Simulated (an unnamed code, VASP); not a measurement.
## TiAl3 in VASP and in the unnamed code

```xyz
4
Lattice="-1.9120 1.8355 4.2819 1.9120 -1.8355 4.2819 1.9120 1.8355 -4.2819" Properties=species:S:1:pos:R:3 pbc="T T T"
Ti    0.0000    0.0000    0.0000
Al    0.0000    0.0000    4.2819
Al    0.0000    1.8355    2.1410
Al    1.9120    0.0000    2.1410
```

Change from the starting cell: strain -0.0400 x Voigt [0, 1, 0, 0, 0, 0], atoms carried along.

Alike in both runs: task single point; functional r2SCAN; k mesh 18 × 18 × 18; occupations gaussian, width 0.15 eV; no spin polarisation.

|  | VASP | unnamed code |
| --- | --- | --- |
| version | VASP 6.6.1 | unnamed code |
| potentials or method | VASP PAW PBE potentials, release 64 (Ti_sv, Al) | scalar-relativistic, plane waves, PAW |
| plane-wave cutoff (eV) | 520 | 500 |
| valence electrons in the cell | 21 | 21 |

VASP gave:

- gap on the k mesh at the Fermi level (eV): none
- pressure (GPa): 5.1
- traceless stress, the component that is largest in VASP (GPa): 3.74
- rms of the force components (eV/Å): 0.007

**Question.** Estimate the unnamed code's values.

**Answer.** gap on the k mesh at the Fermi level (eV): none; pressure (GPa): 5.2; traceless stress, the component that is largest in VASP (GPa): 3.75; rms of the force components (eV/Å): 0.007.

VASP's potentials were made for PBE, not for r2SCAN. Atom by atom the forces differ by 0.001 eV/Å (rms over components). A gap of «none» marks a metal or a gap that the smearing closes.

How long it took:

|  | VASP | unnamed code |
| --- | --- | --- |
| wall time | not given | 97 s |
| run on | 1 core | 1 thread |
| processor | virtual AMD Turin | Intel Xeon at 2.7 GHz |
| launch command | `mpirun -np 1 vasp_std > vasp.out` | `dft run input.yaml --threads 1 --pin off --max-ram 2560MiB --backend cpu --events-out ev --progress --plain --runs-dir out` |

Each time is that of a single run on a host shared with other jobs, which can slow it. A run may also have computed things that aren't shown. The unnamed code was a development build. These times show the scale of the cost.
